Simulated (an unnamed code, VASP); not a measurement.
**In3SbAs2 in VASP and in the unnamed code**

```
CELL_PARAMETERS angstrom
-2.19627 6.58576 3.09892
2.19627 -6.58576 3.09892
2.19627 6.58576 -3.09892
ATOMIC_POSITIONS crystal
As 0.33264 0.00077 0.33188
As 0.66889 0.00077 0.66812
In 0.56474 0.73949 0.82525
In 0.91424 0.73949 0.17475
In 0.27144 0.77144 0.50000
Sb 0.99805 0.99805 0.00000
```

Alike in both runs: task single point; functional PBE; k mesh 6 × 6 × 6; occupations fermi-dirac, width 0.02 eV; no spin polarisation.

|  | VASP | unnamed code |
| --- | --- | --- |
| version | VASP 6.6.1 | unnamed code |
| potentials or method | VASP PAW PBE potentials, release 64 (As, In_d, Sb) | plane waves, PAW |
| plane-wave cutoff (eV) | 520 | 420 |
| valence electrons in the cell | 54 | 84 |

```csv
,VASP,unnamed code,unnamed code less VASP
pressure (GPa),3.2,3.2,-0.03
rms of the force components (eV/Å),0.018,0.019,+0.0013
```

VASP's potentials hold 54 valence electrons a cell and the unnamed code's 84, so a difference there can come from the potentials and not from the codes.

Spin-orbit coupling is off throughout.

Cost of the runs:

- unnamed code: 18 s of wall time on 2 threads of an Arm Neoverse V2, started by `dft run input.yaml --threads 2 --pin off --max-ram 3686MiB --backend cpu --events-out ev --progress --plain --runs-dir out`.

Each time is that of a single run on a shared host, so it is rough. A time includes anything else that the run computed. The unnamed code was a development build.
